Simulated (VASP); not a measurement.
Crystal: TlBr.

```
CELL_PARAMETERS angstrom
3.99491 0.00000 0.00000
0.00000 3.99491 0.00000
0.00000 0.00000 3.99491
ATOMIC_POSITIONS crystal
Tl 0.00000 0.00000 0.00000
Br 0.50000 0.50000 0.50000
```

Base run:

| Quantity | Value |
| --- | --- |
| Program | VASP 6.6.1 |
| Functional | r2SCAN |
| Potentials or basis | VASP PAW PBE potentials, release 64 (Tl_d, Br) |
| Cutoff | 550 eV |
| k mesh | 4 × 4 × 4 |
| Occupations | gaussian, width 0.01 eV |
| Spin | no spin polarisation |

Its results: band gap on the k mesh 2.33 eV; pressure 0.1 GPa.

Problem. After a change of settings the same cell gave: band gap on the k mesh 4.69 eV; pressure 0.0 GPa. Which change was it?
A. k mesh from 4 × 4 × 4 to 2 × 2 × 2
B. functional from r2SCAN to PBE-based screened hybrid with 100 % exact exchange; cutoff from 550 eV to 400 eV
C. functional from r2SCAN to PBE-based global hybrid with 50 % exact exchange; cutoff from 550 eV to 400 eV
D. occupations from gaussian, width 0.01 eV to methfessel-paxton, width 0.5 eV

Solution. C.

Caveats: the PAW data sets were made with another functional, which shifts forces and pressure a little; spin-orbit coupling is left out, which moves the levels of the heavy elements.

Cost: 10 timed runs behind this (inputs of 2 atoms) took 41 s to 11 min of wall time each (median 56 s), on one MPI rank of Intel Xeon Platinum 8259CL (Skylake/Cascade Lake). Launch command: `mpirun -np 1 vasp_std > vasp.out`. The hosts were shared with other jobs.
